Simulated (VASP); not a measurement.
# Ti12Si in VASP: single point with PBE+D3(BJ)

Aim: the single point of Ti12Si with PBE+D3(BJ).

Everything below comes from runs of VASP 6.6.1. Logs are shortened: lines on timing, memory, paths and dates and some standing lists are left out, and cuts for length are marked.

## Step 1: The cell of the first run

The cell holds a slab with vacuum, 13 atoms: a = 5.710 Å, b = 5.710 Å, c = 21.593 Å, α = 90.00°, β = 90.00°, γ = 120.00°.

## Step 2: Single point, PBE+D3(BJ)

INCAR

```
ALGO = Normal
DIPOL = 0.5 0.5 0.305
EDIFF = 1E-7
ENCUT = 520
GGA = PE
IDIPOL = 3
ISIF = 2
ISMEAR = 0
IVDW = 12
LASPH = True
LCHARG = False
LDIPOL = True
LREAL = False
LWAVE = False
NBANDS = 86
NELM = 80
PREC = Accurate
SIGMA = 0.1
```

KPOINTS

```
k-points
0
Gamma
  6 6 1
```

POSCAR

```
Ti12Si
1.0
    5.7099611434      0.0000000000      0.0000000000
   -2.8549805717      4.9449714048      0.0000000000
    0.0000000000      0.0000000000     21.5932633302
Ti Si
12 1
Direct
    0.3333333333      0.1666666667      0.1852429593
    0.3333333333      0.6666666667      0.1852429593
    0.8333333333      0.1666666667      0.1852429593
    0.8333333333      0.6666666667      0.1852429593
    0.1666666667      0.3333333333      0.2894365806
    0.1666666667      0.8333333333      0.2894365806
    0.6666666667      0.3333333333      0.2894365806
    0.6666666667      0.8333333333      0.2894365806
    0.0000000000      0.0000000000      0.3933293083
    0.0000000000      0.5000000000      0.3933293083
    0.5000000000      0.0000000000      0.3933293083
    0.5000000000      0.5000000000      0.3933293083
    0.3333333333      0.1666666667      0.4952129359
```

Potentials or basis: VASP PAW PBE potentials, release 64 (Ti_sv, Si).

Command:

```sh
$ cat potpaw_PBE.64/Ti_sv/POTCAR potpaw_PBE.64/Si/POTCAR > POTCAR
$ mpirun -np 1 vasp_std > vasp.out
```

OUTCAR:

```text
EDIFF = 1E-7
   ENCUT = 520
   GGA = PE
   ISIF = 2
   ISMEAR = 0
   IVDW = 12
   LASPH = True
   LREAL = False
   NELM = 80
   PREC = Accurate
 IVDW          = 12

 ion  position               nearest neighbor table
   1  0.333  0.167  0.185-   5 2.79   6 2.79   7 2.79   4 2.85   2 2.85   2 2.85   4 2.85   3 2.85
                             3 2.85
   2  0.333  0.667  0.185-   6 2.79   5 2.79   8 2.79   3 2.85   1 2.85   1 2.85   3 2.85   4 2.85
                             4 2.85
   3  0.833  0.167  0.185-   7 2.79   8 2.79   5 2.79   4 2.85   2 2.85   4 2.85   2 2.85   1 2.85
                             1 2.85
   4  0.833  0.667  0.185-   8 2.79   7 2.79   6 2.79   3 2.85   1 2.85   3 2.85   1 2.85   2 2.85
                             2 2.85
   5  0.167  0.333  0.289-   9 2.78  12 2.78  10 2.78   1 2.79   2 2.79   3 2.79   8 2.85   6 2.85
                             6 2.85   8 2.85   7 2.85   7 2.85
   6  0.167  0.833  0.289-  10 2.78  11 2.78   9 2.78   2 2.79   1 2.79   4 2.79   7 2.85   5 2.85
                             5 2.85   7 2.85   8 2.85   8 2.85
   7  0.667  0.333  0.289-  11 2.78  10 2.78  12 2.78   3 2.79   4 2.79   1 2.79   8 2.85   6 2.85
                             8 2.85   6 2.85   5 2.85   5 2.85
   8  0.667  0.833  0.289-  12 2.78   9 2.78  11 2.78   4 2.79   3 2.79   2 2.79   7 2.85   5 2.85
                             7 2.85   5 2.85   6 2.85   6 2.85
   9  0.000  0.000  0.393-  13 2.75   5 2.78   8 2.78   6 2.78  12 2.85  10 2.85  10 2.85  12 2.85
                            11 2.85  11 2.85
  10  0.000  0.500  0.393-   6 2.78   7 2.78   5 2.78   9 2.85  11 2.85   9 2.85  11 2.85  12 2.85
                            12 2.85
  11  0.500  0.000  0.393-  13 2.75   7 2.78   6 2.78   8 2.78  12 2.85  10 2.85  12 2.85  10 2.85
                             9 2.85   9 2.85
  12  0.500  0.500  0.393-  13 2.75   8 2.78   5 2.78   7 2.78  11 2.85   9 2.85  11 2.85   9 2.85
                            10 2.85  10 2.85
  13  0.333  0.167  0.495-  12 2.75   9 2.75  11 2.75

  LATTYP: Found a hexagonal cell.
 ALAT       =     5.7099611434
 C/A-ratio  =     3.7816830602

  Lattice vectors:

 A1 = (   5.7099611434,   0.0000000000,   0.0000000000)
 A2 = (  -2.8549805717,   4.9449714048,   0.0000000000)
 A3 = (   0.0000000000,   0.0000000000,  21.5932633302)

Analysis of symmetry for initial positions (statically):
=====================================================================
 Subroutine PRICEL returns:
 Original cell was already a primitive cell.

 Routine SETGRP: Setting up the symmetry group for a
 hexagonal supercell.

 Subroutine GETGRP returns: Found  6 space group operations
 (whereof  2 operations were pure point group operations)
 out of a pool of 24 trial point group operations.

The static configuration has the point symmetry C_1h.
 The point group associated with its full space group is C_3v.

Analysis of symmetry for dynamics (positions and initial velocities):
=====================================================================
 Subroutine PRICEL returns:
 Original cell was already a primitive cell.

 Routine SETGRP: Setting up the symmetry group for a
 hexagonal supercell.

 Subroutine GETGRP returns: Found  6 space group operations
 (whereof  2 operations were pure point group operations)
 out of a pool of 24 trial point group operations.

The dynamic configuration has the point symmetry C_1h.
 The point group associated with its full space group is C_3v.

 Subroutine INISYM returns: Found  6 space group operations
 (whereof  2 operations are pure point group operations),
 and found     1 'primitive' translations

----------------------------------------------------------------------------------------

                                     Primitive cell

  volume of cell :     609.6986

  direct lattice vectors                    reciprocal lattice vectors
     5.709961143  0.000000000  0.000000000     0.175132540  0.101112819  0.000000000
    -2.854980572  4.944971405  0.000000000     0.000000000  0.202225639  0.000000000
     0.000000000  0.000000000 21.593263330     0.000000000  0.000000000  0.046310740

  length of vectors
     5.709961143  5.709961143 21.593263330     0.202225639  0.202225639  0.046310740

  position of ions in fractional coordinates (direct lattice)
     0.333333333  0.166666667  0.185242959
     0.333333333  0.666666667  0.185242959
     0.833333333  0.166666667  0.185242959
     0.833333333  0.666666667  0.185242959
     0.166666667  0.333333333  0.289436581
     0.166666667  0.833333333  0.289436581
     0.666666667  0.333333333  0.289436581
     0.666666667  0.833333333  0.289436581
     0.000000000  0.000000000  0.393329308
     0.000000000  0.500000000  0.393329308
     0.500000000  0.000000000  0.393329308
     0.500000000  0.500000000  0.393329308
     0.333333333  0.166666667  0.495212936

  ion indices of the primitive-cell ions
   primitive index   ion index
                 1           1
                 2           2
                 3           3
                 4           4
                 5           5
                 6           6
                 7           7
                 8           8
                 9           9
                10          10
                11          11
                12          12
                13          13

----------------------------------------------------------------------------------------

 KPOINTS: k-points

Automatic generation of k-mesh.
 Grid dimensions read from file:
 generate k-points for:    6    6    1

 Generating k-lattice:

  Cartesian coordinates                     Fractional coordinates (reciprocal lattice)
     0.029188757  0.016852137  0.000000000     0.166666667 -0.000000000  0.000000000
     0.000000000  0.033704273  0.000000000     0.000000000  0.166666667  0.000000000
     0.000000000  0.000000000  0.046310740     0.000000000  0.000000000  1.000000000

  Length of vectors
     0.033704273  0.033704273  0.046310740

  Shift w.r.t. Gamma in fractional coordinates (k-lattice)
     0.000000000  0.000000000  0.000000000

 Subroutine IBZKPT returns following result:
 ===========================================

 Found      7 irreducible k-points:

 Following reciprocal coordinates:
            Coordinates               Weight
  0.000000  0.000000  0.000000      1.000000
  0.166667 -0.000000  0.000000      6.000000
  0.333333  0.000000  0.000000      6.000000
  0.500000  0.000000  0.000000      3.000000
  0.166667  0.166667  0.000000      6.000000
  0.333333  0.166667  0.000000     12.000000
  0.333333  0.333333  0.000000      2.000000
   k-points           NKPTS =      7   k-points in BZ     NKDIM =      7   number of bands    NBANDS=     86
   number of dos      NEDOS =    301   number of ions     NIONS =     13
   total plane-waves  NPLWV = 285768
   dimension x,y,z NGX =    42 NGY =   42 NGZ =  162
   dimension x,y,z NGXF=    84 NGYF=   84 NGZF=  324
   ions per type =              12   1
   NGX,Y,Z   is equivalent  to a cutoff of  12.23, 12.23, 12.47 a.u.
   NGXF,Y,Z  is equivalent  to a cutoff of  24.46, 24.46, 24.94 a.u.
 SYSTEM =  unknown system
   PREC   = accura    normal or accurate (medium, high low for compatibility)
   ISTART =      0    job   : 0-new  1-cont  2-samecut
   ICHARG =      2    charge: 1-file 2-atom 10-const
   ISPIN  =      1    spin polarized calculation?
   LNONCOLLINEAR =      F non collinear calculations
   LSORBIT =      F    spin-orbit coupling
   LASPH  =      T    aspherical Exc in radial PAW
   ENCUT  =  520.0 eV  38.22 Ry    6.18 a.u.  10.62 10.62 40.15*2*pi/ulx,y,z
   NELM   =     80;   NELMIN=  2; NELMDL= -5     # of ELM steps
   EDIFF  = 0.1E-06   stopping-criterion for ELM
   LREAL  =      F    real-space projection
   EDIFFG = 0.1E-05   stopping-criterion for IOM
   NSW    =      0    number of steps for IOM
   IBRION =     -1    ionic relax: 0-MD 1-quasi-New 2-CG
   NFREE  =      0    steps in history (QN), initial steepest desc. (CG)
   ISIF   =      2    stress and relaxation
   ISYM   =      2    0-nonsym 1-usesym 2-fastsym
   POTIM  = 0.5000    time-step for ionic-motion
   TEBEG  =    0.0;   TEEND  =   0.0 temperature during run
   PSTRESS=    0.0 pullay stress
   NELECT =     148.0000    total number of electrons
   NUPDOWN=      -1.0000    fix difference up-down
   EMIN   =  10.00;   EMAX   =-10.00  energy-range for DOS
   EFERMI =   0.00;   METHOD = LEGACY
   ISMEAR =     0;   SIGMA  =   0.10  broadening in eV -4-tet -1-fermi 0-gaus
   EFERMI_NEDOS =   21; number of points for ismear=-14 and -15
   IALGO  =     38    algorithm
   IMIX   =      4    mixing-type and parameters
     AMIX     =   0.40;   BMIX     =  1.00
     AMIX_MAG =   1.60;   BMIX_MAG =  1.00
  volume/ion in A,a.u.               =      46.90       316.50
  Fermi-wavevector in a.u.,A,eV,Ry     =   1.021230  1.929845 14.189668  1.042911
  Thomas-Fermi vector in A             =   2.154843
   LORBIT       =      0    0 simple, 1 ext, 2 COOP (PROOUT), +10 PAW based schemes
   GGA     = PE    functional components
   LHFCALC =     F    Hartree Fock is set to
   AEXX    =    0.0000 exact exchange contribution
   IVDW    =    12    specifies the selected vdW correction
   LEPSILON=     F    determine dielectric tensor
   LRPA    =     F    only Hartree local field effects (RPA)
 non-spin polarized calculation
 Gauss-broadening in eV      SIGMA  =   0.10
  energy-cutoff  :      520.00
  volume of cell :      609.70
 maximum number of plane-waves:     16485
   NGX = 21   NGY = 21   NGZ = 81

 dipolmoment           0.000000      0.000000     -1.067392 electrons x Angstroem

 number of electron     147.9999946 magnetization

 dipolmoment           0.000000      0.000000      0.078090 electrons x Angstroem

 Free energy of the ion-electron system (eV)
  ---------------------------------------------------
  ext. energy  EPLUGINS =         0.00000000
  ---------------------------------------------------
  free energy    TOTEN  =       -91.88792809 eV

  energy without entropy =      -91.77111882  energy(sigma->0) =      -91.82952346

 E-fermi :   0.0410     XC(G=0):  -5.0971

 val. band max:        0.0394705235   @ k =   0.5000   0.0000   0.0000
 cond. band min:       0.0437659022   @ k =   0.0000   0.0000   0.0000
 fundamental gap:      0.0042953787
 Fermi energy:         0.0409589844

 k-point     1 :       0.0000    0.0000    0.0000
  band No.  band energies     occupation
      1     -56.7308      2.00000
      2     -56.7164      2.00000
      3     -56.6184      2.00000
      4     -56.6166      2.00000
      5     -56.6166      2.00000
      6     -56.6096      2.00000
[... 78 lines left out ...]
     85       1.0253      0.00000
     86       1.0286      0.00000

 k-point     2 :       0.1667   -0.0000    0.0000
  band No.  band energies     occupation
      1     -56.7246      2.00000
      2     -56.7108      2.00000
      3     -56.6228      2.00000
      4     -56.6184      2.00000
      5     -56.6167      2.00000
      6     -56.6110      2.00000
[... 434 lines left out ...]
     85       0.8850      0.00000
     86       0.9935      0.00000

 k-point     7 :       0.3333    0.3333    0.0000
  band No.  band energies     occupation
      1     -56.7015      2.00000
      2     -56.6576      2.00000
      3     -56.6572      2.00000
      4     -56.6515      2.00000
      5     -56.6054      2.00000
      6     -56.6053      2.00000
[... 78 lines left out ...]
     85       0.8655      0.00000
     86       1.1535      0.00000

------------------------ aborting loop because EDIFF is reached ----------------------------------------

 vacuum level on the upper side and lower side of the slab       (xc-potential included)         0.240        -0.247

 Edisp (eV)   -5.62464

 E8    (eV) :    -2.7664

  FORCE on cell =-STRESS in cart. coord.  units (eV):
  Direction    XX          YY          ZZ          XY          YZ          ZX
  --------------------------------------------------------------------------------------
  -------------------------------------------------------------------------------------
  Total      -2.38104    -2.38104    -2.40995     0.00000     0.00000    -0.00000
  in kB      -6.25694    -6.25694    -6.33292     0.00000     0.00000    -0.00000
  external pressure =       -6.28 kB  Pullay stress =        0.00 kB

 VOLUME and BASIS-vectors are now :
 -----------------------------------------------------------------------------
  energy-cutoff  :      520.00
  volume of cell :      609.70
      direct lattice vectors                 reciprocal lattice vectors
     5.709961143  0.000000000  0.000000000     0.175132540  0.101112819  0.000000000
    -2.854980572  4.944971405  0.000000000     0.000000000  0.202225639  0.000000000
     0.000000000  0.000000000 21.593263330     0.000000000  0.000000000  0.046310740

 POSITION                                       TOTAL-FORCE (eV/Angst)
 -----------------------------------------------------------------------------------
      1.42749      0.82416      4.00000         0.000000     -0.000000      0.000262
     -0.00000      3.29665      4.00000        -0.085127     -0.049148      0.045991
      4.28247      0.82416      4.00000         0.000000      0.098296      0.045991
      2.85498      3.29665      4.00000         0.085127     -0.049148      0.045991
      0.00000      1.64832      6.24988        -0.120276      0.069441     -0.228734
     -1.42749      4.12081      6.24988         0.000000     -0.138883     -0.228734
      2.85498      1.64832      6.24988         0.120276      0.069441     -0.228734
      1.42749      4.12081      6.24988         0.000000     -0.000000     -0.265334
      0.00000      0.00000      8.49326         0.563226      0.325179      0.530170
     -1.42749      2.47249      8.49326         0.000000     -0.000000      0.948205
      2.85498      0.00000      8.49326        -0.563226      0.325179      0.530170
      1.42749      2.47249      8.49326         0.000000     -0.650358      0.530170
      1.42749      0.82416     10.69326         0.000000     -0.000000     -1.725415
 -----------------------------------------------------------------------------------
    total drift:                               -0.000006      0.000004     -0.000489

  FREE ENERGIE OF THE ION-ELECTRON SYSTEM (eV)
  ---------------------------------------------------
  free  energy   TOTEN  =       -97.5125700980 eV

  energy  without entropy=      -97.3957608276  energy(sigma->0) =      -97.45416546

 vacuum level on the upper side and lower side of the slab         5.193         4.694
```

It took 37 min on 1 thread of Intel Xeon Platinum 8259CL at 2.50GHz (Skylake/Cascade Lake), shared host; peak memory 0.73 GiB.

What came out:

```
Free energy                : -97.5126 eV
Largest force              : 1.725 eV/Å
Band gap on the k mesh     : zero (bands 74 and 75 overlap by 0.70 eV)
Dispersion energy per atom : -0.433 eV
```

Forces in eV/Å, atoms in the order of the input:
```
Ti   0.000  0.000  0.000
Ti  -0.085 -0.049  0.046
Ti   0.000  0.098  0.046
Ti   0.085 -0.049  0.046
Ti  -0.120  0.069 -0.229
Ti   0.000 -0.139 -0.229
Ti   0.120  0.069 -0.229
Ti   0.000  0.000 -0.265
Ti   0.563  0.325  0.530
Ti   0.000  0.000  0.948
Ti  -0.563  0.325  0.530
Ti   0.000 -0.650  0.530
Si   0.000  0.000 -1.725
```
